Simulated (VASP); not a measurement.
# MgO (Amm2) in VASP: notebook, part 2 of 2

VASP 6.6.1. Earlier steps stand in the parts before.

## Step 4: Single point, PBEsol (atom 1 (Mg) moved -0.300 Å towards its neighbour atom 2 (Mg) at 2.980 Å)

Input file INCAR:

```
ALGO = Normal
EDIFF = 1E-6
ENCUT = 520
GGA = PS
ISIF = 2
ISMEAR = 0
LASPH = True
LCHARG = False
LREAL = False
LWAVE = False
NBANDS = 26
NELM = 60
PREC = Accurate
SIGMA = 0.05
```

Input file KPOINTS:

```
k-points
0
Gamma
  6 6 6
```

Input file POSCAR:

```
MgO
1.0
    4.2142114404      0.0000000000      0.0000000000
    0.0000000000     -4.2142114404      0.0000000000
    0.0000000000      0.0000000000     -4.2142114404
Mg O
4 4
Direct
    0.0503373021      0.0503373021      0.0000000000
    0.5000000000      0.5000000000      0.0000000000
    0.5000000000      0.0000000000      0.5000000000
    0.0000000000      0.5000000000      0.5000000000
    0.5000000000      0.0000000000      0.0000000000
    0.0000000000      0.5000000000      0.0000000000
    0.0000000000      0.0000000000      0.5000000000
    0.5000000000      0.5000000000      0.5000000000
```

Potentials or basis: VASP PAW PBE potentials, release 64 (Mg, O).

Run with:

```sh
$ cat potpaw_PBE.64/Mg/POTCAR potpaw_PBE.64/O/POTCAR > POTCAR
$ mpirun -np 1 vasp_std > vasp.out
```

OUTCAR:

```text
EDIFF = 1E-6
   ENCUT = 520
   GGA = PS
   ISIF = 2
   ISMEAR = 0
   LASPH = True
   LREAL = False
   NELM = 60
   PREC = Accurate

 ion  position               nearest neighbor table
   1  0.050  0.050  0.000-   5 1.91   6 1.91   7 2.13   7 2.13   6 2.33   5 2.33   2 2.68   4 2.84
                             4 2.84   3 2.84   3 2.84   2 2.99   2 2.99   4 3.14   3 3.14   4 3.14
   2  0.500  0.500  0.000-   5 2.11   6 2.11   8 2.11   8 2.11   5 2.11   6 2.11   1 2.68   4 2.98
                             4 2.98   3 2.98   3 2.98   3 2.98   4 2.98   3 2.98   4 2.98   1 2.99
   3  0.500  0.000  0.500-   5 2.11   7 2.11   8 2.11   5 2.11   8 2.11   7 2.11   1 2.84   1 2.84
                             2 2.98   2 2.98   4 2.98   4 2.98   2 2.98   4 2.98   2 2.98   4 2.98
   4  0.000  0.500  0.500-   6 2.11   7 2.11   8 2.11   6 2.11   7 2.11   8 2.11   1 2.84   1 2.84
                             2 2.98   3 2.98   3 2.98   2 2.98   3 2.98   2 2.98   2 2.98   3 2.98
   5  0.500  0.000  0.000-   1 1.91   2 2.11   3 2.11   3 2.11   2 2.11   1 2.33
   6  0.000  0.500  0.000-   1 1.91   2 2.11   4 2.11   4 2.11   2 2.11   1 2.33
   7  0.000  0.000  0.500-   3 2.11   4 2.11   4 2.11   3 2.11   1 2.13   1 2.13
   8  0.500  0.500  0.500-   2 2.11   3 2.11   4 2.11   2 2.11   3 2.11   4 2.11

  LATTYP: Found a simple cubic cell.
 ALAT       =     4.2142114404

  Lattice vectors:

 A1 = (   4.2142114404,   0.0000000000,   0.0000000000)
 A2 = (   0.0000000000,  -4.2142114404,   0.0000000000)
 A3 = (   0.0000000000,   0.0000000000,  -4.2142114404)

Analysis of symmetry for initial positions (statically):
=====================================================================
 Subroutine PRICEL returns:
 Original cell was already a primitive cell.

 Routine SETGRP: Setting up the symmetry group for a
 simple cubic supercell.

 Subroutine GETGRP returns: Found  4 space group operations
 (whereof  4 operations were pure point group operations)
 out of a pool of 48 trial point group operations.

The static configuration has the point symmetry C_2v.

Analysis of symmetry for dynamics (positions and initial velocities):
[... 151 lines left out ...]
   IVDW    =     0    specifies the selected vdW correction
   LEPSILON=     F    determine dielectric tensor
   LRPA    =     F    only Hartree local field effects (RPA)
 non-spin polarized calculation
 Gauss-broadening in eV      SIGMA  =   0.05
  energy-cutoff  :      520.00
  volume of cell :       74.84
 maximum number of plane-waves:      2040
   NGX = 15   NGY = 15   NGZ = 15

 number of electron      31.9999987 magnetization

 Free energy of the ion-electron system (eV)
  ---------------------------------------------------
  ext. energy  EPLUGINS =         0.00000000
  ---------------------------------------------------
  free energy    TOTEN  =       -49.58703126 eV

  energy without entropy =      -49.58703126  energy(sigma->0) =      -49.58703126

 E-fermi :   3.3418     XC(G=0): -11.2915

 val. band max:        3.0388001509   @ k =   0.0000   0.0000   0.0000
 cond. band min:       7.6455954445   @ k =   0.0000   0.0000   0.0000
 fundamental gap:      4.6067952936
 Fermi energy:         3.3417806215

 k-point     1 :       0.0000    0.0000    0.0000
  band No.  band energies     occupation
      1     -14.1647      2.00000
      2     -12.6327      2.00000
      3     -12.6156      2.00000
      4     -12.5349      2.00000
      5      -1.0993      2.00000
      6      -1.0989      2.00000
[... 685 lines left out ...]
     25      16.2927      0.00000
     26      16.8540      0.00000

 [... further k-points ...]

------------------------ aborting loop because EDIFF is reached ----------------------------------------

  FORCE on cell =-STRESS in cart. coord.  units (eV):
  Direction    XX          YY          ZZ          XY          YZ          ZX
  --------------------------------------------------------------------------------------
  -------------------------------------------------------------------------------------
  Total        1.6161164      1.6161164     -0.1403998      0.1244964      0.0000000      0.0000000
  in kB       34.5966664     34.5966664     -3.0055797      2.6651310      0.0000000      0.0000000
  external PRESSURE =      22.0625844 kB  Pullay stress =       0.0000000 kB

 VOLUME and BASIS-vectors are now :
 -----------------------------------------------------------------------------
  energy-cutoff  :      520.00
  volume of cell :       74.84
      direct lattice vectors                 reciprocal lattice vectors
     4.214211440  0.000000000  0.000000000     0.237292318  0.000000000  0.000000000
     0.000000000 -4.214211440  0.000000000     0.000000000 -0.237292318  0.000000000
     0.000000000  0.000000000 -4.214211440     0.000000000  0.000000000 -0.237292318

 POSITION                                       TOTAL-FORCE (eV/Angst)
 -----------------------------------------------------------------------------------
      0.21213     -0.21213      0.00000        -2.294586      2.294586      0.000000
      2.10711     -2.10711      0.00000         0.606190     -0.606190      0.000000
      2.10711      0.00000     -2.10711         0.530970      0.168728      0.000000
      0.00000     -2.10711     -2.10711        -0.168728     -0.530970      0.000000
      2.10711      0.00000      0.00000         0.838084     -0.235225      0.000000
      0.00000     -2.10711      0.00000         0.235225     -0.838084      0.000000
      0.00000      0.00000     -2.10711         0.319195     -0.319195      0.000000
      2.10711     -2.10711     -2.10711        -0.066350      0.066350      0.000000
 -----------------------------------------------------------------------------------
    total drift:                                0.000068     -0.000068      0.000000

  FREE ENERGIE OF THE ION-ELECTRON SYSTEM (eV)
  ---------------------------------------------------
  free  energy   TOTEN  =       -49.5870312602 eV

  energy  without entropy=      -49.5870312602  energy(sigma->0) =      -49.58703126
```

OSZICAR:

```text
N       E                     dE             d eps       ncg     rms          rms(c)
DAV:   1     0.143311106370E+03    0.14331E+03   -0.15636E+04  2744   0.112E+03
DAV:   2    -0.459919755464E+02   -0.18930E+03   -0.18095E+03  3646   0.247E+02
DAV:   3    -0.552057773920E+02   -0.92138E+01   -0.91745E+01  3452   0.543E+01
DAV:   4    -0.552552319874E+02   -0.49455E-01   -0.49432E-01  3064   0.461E+00
DAV:   5    -0.552554556556E+02   -0.22367E-03   -0.22365E-03  3126   0.313E-01    0.135E+01
DAV:   6    -0.497311768477E+02    0.55243E+01   -0.17418E+01  2846   0.257E+01    0.437E+00
DAV:   7    -0.496447733699E+02    0.86403E-01   -0.28420E-01  2742   0.377E+00    0.267E+00
DAV:   8    -0.495897185600E+02    0.55055E-01   -0.11028E-01  2888   0.315E+00    0.509E-01
DAV:   9    -0.495868747331E+02    0.28438E-02   -0.77437E-03  3260   0.640E-01    0.135E-01
DAV:  10    -0.495870237537E+02   -0.14902E-03   -0.83952E-04  3010   0.186E-01    0.432E-02
DAV:  11    -0.495870323519E+02   -0.85982E-05   -0.61138E-05  3034   0.594E-02    0.156E-02
DAV:  12    -0.495870314015E+02    0.95039E-06   -0.18406E-05  3034   0.331E-02    0.831E-03
DAV:  13    -0.495870312602E+02    0.14125E-06   -0.33032E-06  2482   0.126E-02
   1 F= -.49587031E+02 E0= -.49587031E+02  d E =-.168475E-19
```

stdout:

```text
POSCAR found type information on POSCAR MgO
 POSCAR found :  2 types and       8 ions
 scaLAPACK will be used
 -----------------------------------------------------------------------------
|                                                                             |
|                                                                             |
|     You enforced a specific xc type in the INCAR file but a different       |
|     I HOPE YOU KNOW WHAT YOU ARE DOING!                                     |
|                                                                             |
 -----------------------------------------------------------------------------

 LDA part: xc-table for (Slater+PW92), standard interpolation
 POSCAR, INCAR and KPOINTS ok, starting setup
 FFT: planning ... GRIDC
 FFT: planning ... GRID_SOFT
 FFT: planning ... GRID
 WAVECAR not read
 entering main loop
```

Wall time 70 s (1 thread of Intel Xeon Platinum 8375C at 2.90GHz (Ice Lake), shared host); peak memory 0.22 GiB.

What came out:

- Free energy: -49.5870 eV
- Pressure: 2.2 GPa
- Largest force: 3.245 eV/Å
- Band gap on the k mesh: 4.61 eV

Forces in eV/Å, atoms in the order of the input:
```
Mg  -2.295  2.295  0.000
Mg   0.606 -0.606  0.000
Mg   0.531  0.169  0.000
Mg  -0.169 -0.531  0.000
O    0.838 -0.235  0.000
O    0.235 -0.838  0.000
O    0.319 -0.319  0.000
O   -0.066  0.066  0.000
```

Levels at points of the mesh, in eV from the valence-band top:
```csv
k point,band 12,band 13,band 14,band 15,band 16,band 17,band 18,band 19,band 20,band 21
"(0.00, 0.00, 0.00)",-1.33,-1.33,-0.03,-0.01,0.00,4.61,8.85,8.93,9.01,9.72
"(0.50, 0.00, 0.00)",-1.76,-0.79,-0.79,-0.71,-0.70,7.82,8.04,10.59,11.16,11.21
"(0.00, 0.00, 0.50)",-1.74,-0.82,-0.73,-0.73,-0.72,7.96,7.98,10.77,10.78,11.48
"(0.50, 0.50, 0.00)",-1.87,-0.75,-0.65,-0.64,-0.59,9.09,9.32,9.36,9.55,11.10
"(0.00, 0.50, 0.50)",-1.93,-0.70,-0.69,-0.65,-0.57,9.21,9.24,9.42,9.48,11.31
"(0.50, 0.50, 0.50)",-0.69,-0.64,-0.62,-0.59,-0.56,7.65,7.73,7.75,7.80,12.25
```

Caveat: the cell differs from its parent crystal (atom 1 (Mg) moved -0.300 Å towards its neighbour atom 2 (Mg) at 2.980 Å); the PAW data sets were made with another functional, which shifts forces and pressure a little.

## Step 5: Single point, PBEsol (atom 1 (Mg) moved +0.150 Å towards its neighbour atom 2 (Mg) at 2.980 Å)

Input file INCAR:

```
SYSTEM = MgO
PREC     = Accurate       ! precision mode
ENCUT    = 520            ! plane-wave cutoff, eV
EDIFF    = 1E-6           ! SCF threshold, eV
ISMEAR   = 0              ! smearing method
SIGMA    = 0.05           ! smearing width, eV
LREAL    = .FALSE.        ! projectors in reciprocal space
LASPH    = .TRUE.         ! aspherical terms in the spheres
NELM     = 100            ! most SCF steps
ALGO     = Normal         ! electronic algorithm
ISIF     = 2              ! what is computed and relaxed
LWAVE    = .FALSE.        ! write WAVECAR
LCHARG   = .FALSE.        ! write CHGCAR
GGA      = PS             ! functional
NBANDS   = 26             ! bands
```

Input file KPOINTS:

```
regular mesh
0
G
  6 6 6
  0 0 0
```

Changes to POSCAR since step 4:

```diff
@@ -8,3 +8,3 @@
 Direct
-    0.0503373021      0.0503373021      0.0000000000
+   -0.0251686510     -0.0251686510      0.0000000000
     0.5000000000      0.5000000000      0.0000000000
```

Run with:

```sh
$ cat potpaw_PBE.64/Mg/POTCAR potpaw_PBE.64/O/POTCAR > POTCAR
$ mpirun -np 1 vasp_std > vasp.out
```

Wall time 73 s (1 thread of Intel Xeon Platinum 8375C at 2.90GHz (Ice Lake), shared host); peak memory 0.22 GiB.

The run converged. Its results:

* Free energy: -49.9387 eV
* Pressure: 0.2 GPa
* Largest force: 1.502 eV/Å
* Band gap on the k mesh: 4.62 eV

Forces on the atoms (eV/Å):
```
Mg   1.062 -1.062  0.000
Mg  -0.279  0.279  0.000
Mg  -0.269 -0.081  0.000
Mg   0.081  0.269  0.000
O   -0.322  0.147  0.000
O   -0.147  0.322  0.000
O   -0.157  0.157  0.000
O    0.031 -0.031  0.000
```

Stress tensor (GPa, compression positive):
```
 0.46  0.03  0.00
 0.03  0.46  0.00
 0.00  0.00 -0.47
```

Levels at points of the mesh, in eV from the valence-band top:
```csv
k point,band 12,band 13,band 14,band 15,band 16,band 17,band 18,band 19,band 20,band 21
"(0.00, 0.00, 0.00)",-1.36,-1.35,-0.01,0.00,0.00,4.62,8.90,8.93,8.94,9.81
"(0.50, 0.00, 0.00)",-1.78,-0.76,-0.76,-0.73,-0.73,7.91,8.01,10.80,11.09,11.34
"(0.00, 0.00, 0.50)",-1.78,-0.77,-0.74,-0.74,-0.74,7.97,7.97,10.91,10.93,11.48
"(0.50, 0.50, 0.00)",-1.97,-0.68,-0.66,-0.66,-0.64,9.24,9.34,9.35,9.45,11.36
"(0.00, 0.50, 0.50)",-1.99,-0.67,-0.67,-0.66,-0.64,9.28,9.31,9.38,9.42,11.47
"(0.50, 0.50, 0.50)",-0.67,-0.66,-0.65,-0.64,-0.63,7.71,7.74,7.74,7.75,12.42
```

Caveat: the cell differs from its parent crystal (atom 1 (Mg) moved +0.150 Å towards its neighbour atom 2 (Mg) at 2.980 Å); the PAW data sets were made with another functional, which shifts forces and pressure a little.

## Step 6: Single point, PBEsol (atom 1 (Mg) moved +0.525 Å towards its neighbour atom 2 (Mg) at 2.980 Å)

Input file INCAR:

```
ALGO = Normal ; EDIFF = 1E-6
ENCUT = 520 ; GGA = PS
ISIF = 2 ; ISMEAR = 0
LASPH = T ; LCHARG = F
LREAL = F ; LWAVE = F
NBANDS = 26 ; NELM = 60
PREC = Accurate ; SIGMA = 0.05
```

Input file KPOINTS:

```
k-points
0
Gamma
  6 6 6
```

Changes to POSCAR since step 5:

```diff
@@ -8,3 +8,3 @@
 Direct
-   -0.0251686510     -0.0251686510      0.0000000000
+   -0.0880902787     -0.0880902787      0.0000000000
     0.5000000000      0.5000000000      0.0000000000
```

Potentials or basis: VASP PAW PBE potentials, release 64 (Mg, O).

Run with:

```sh
$ cat potpaw_PBE.64/Mg/POTCAR potpaw_PBE.64/O/POTCAR > POTCAR
$ mpirun -np 1 vasp_std > vasp.out
```

It took 99 s on 1 thread of Intel Xeon Platinum 8375C at 2.90GHz (Ice Lake), shared host; peak memory 0.22 GiB.

Results (log left out):

| Quantity | Value |
| --- | --- |
| Free energy | -48.4919 eV |
| Pressure | 8.0 GPa |
| Largest force | 6.671 eV/Å |
| Band gap on the k mesh | 4.57 eV |

Forces in eV/Å, atoms in the order of the input:
```
Mg   4.717 -4.717  0.000
Mg  -1.310  1.310  0.000
Mg  -0.892 -0.327  0.000
Mg   0.327  0.892  0.000
O   -2.339  0.062  0.000
O   -0.062  2.339  0.000
O   -0.576  0.576  0.000
O    0.136 -0.136  0.000
```

Stress tensor (GPa, compression positive):
```
11.89  2.12  0.00
 2.12 11.89  0.00
 0.00  0.00  0.27
```

Levels at points of the mesh, in eV from the valence-band top:
```tsv
k point	band 14	band 15	band 16	band 17	band 18	band 19
(0.00, 0.00, 0.00)	-0.07	-0.01	0.00	4.57	8.72	8.80
(0.50, 0.00, 0.00)	-0.86	-0.64	-0.62	7.63	8.07	10.25
(0.00, 0.00, 0.50)	-0.72	-0.70	-0.67	7.92	7.96	10.40
(0.50, 0.50, 0.00)	-0.64	-0.60	-0.45	8.77	9.30	9.40
(0.00, 0.50, 0.50)	-0.76	-0.64	-0.39	9.04	9.05	9.50
(0.50, 0.50, 0.50)	-0.56	-0.45	-0.36	7.48	7.70	7.80
```

Caveat: the cell differs from its parent crystal (atom 1 (Mg) moved +0.525 Å towards its neighbour atom 2 (Mg) at 2.980 Å); the stress differs along the axes, from 0 to 12 GPa; the PAW data sets were made with another functional, which shifts forces and pressure a little.

## Step 7: The runs side by side

| cell | gap on the mesh (eV) | pressure (GPa) | largest force (eV/Å) |
| --- | --- | --- | --- |
| as given, atomic positions A | 4.54 | 10.7 | 8.04 |
| as given, atomic positions B | 4.58 | 5.7 | 5.41 |
| as given, atomic positions C | 4.61 | 2.2 | 3.25 |
| as given, atomic positions D | 4.62 | 0.2 | 1.50 |
| as given, atomic positions E | 4.57 | 8.0 | 6.67 |

Alike in all rows: task single point; level PBEsol; potentials or basis VASP PAW PBE potentials, release 64 (Mg, O); no spin polarisation; k mesh 6 × 6 × 6; cutoff (eV) 520; smearing gaussian 0.05 eV.

Caveats: the PAW data sets were made with another functional, which shifts forces and pressure a little; the stress differs along the axes, from 1 to 16 GPa (at least some runs); the stress differs along the axes, from 0 to 9 GPa (at least some runs); the stress differs along the axes, from 0 to 12 GPa (at least some runs).

Absolute energies hang on the potentials; compare differences alone.
